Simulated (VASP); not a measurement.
Input of a VASP 6.6.1 run:

Contents of INCAR:

```
PREC     = Accurate       # precision mode
ENCUT    = 520            # plane-wave cutoff, eV
EDIFF    = 1E-6           # SCF threshold, eV
ISMEAR   = 0              # smearing method
SIGMA    = 0.15           # smearing width, eV
LREAL    = F              # projectors in reciprocal space
LASPH    = T              # aspherical terms in the spheres
NELM     = 100            # most SCF steps
ALGO     = Fast           # electronic algorithm
ISIF     = 2              # what is computed and relaxed
LWAVE    = F              # write WAVECAR
LCHARG   = T              # write CHGCAR
GGA      = PS             # functional
LELF     = T              # ELF
LVHAR    = T            
NBANDS   = 34             # bands
```

File KPOINTS:

```
regular mesh
0
Gamma
  12 12 12
```

Contents of POSCAR:

```
CoW3
1.0
    3.8582449849      0.0000000000      0.0000000000
    0.0000000000      3.6846239606      0.0000000000
    0.0000000000      0.0000000000      3.8582449849
Co W
1 3
Direct
    0.0000000000      0.0000000000      0.0000000000
    0.0000000000      0.5000000000      0.5000000000
    0.5000000000      0.0000000000      0.5000000000
    0.5000000000      0.5000000000      0.0000000000
```

Potentials or basis: VASP PAW PBE potentials, release 64 (Co, W_sv).

The run is started by

```bash
$ cat potpaw_PBE.64/Co/POTCAR potpaw_PBE.64/W_sv/POTCAR > POTCAR
$ mpirun -np 1 vasp_std > vasp.out
```

(1) What does it give for the pressure?

(2) What does it give for the band gap on the k mesh?

Results:

(1) 16.2 GPa.

(2) zero (an odd number of electrons rules out a gap without spin polarisation).

Caveat: the cell differs from its parent crystal (strain -0.0450 x Voigt [0, 1, 0, 0, 0, 0]); the cell stands under pressure; the PAW data sets were made with another functional, which shifts forces and pressure a little; spin-orbit coupling is left out, which moves the levels of the heavy elements; the run has no spin polarisation.

Time and hardware: the PBEsol single point behind this (4 atoms in its input) took 12 min of wall time on one MPI rank of Intel Xeon 8259CL. The host was shared with other jobs.
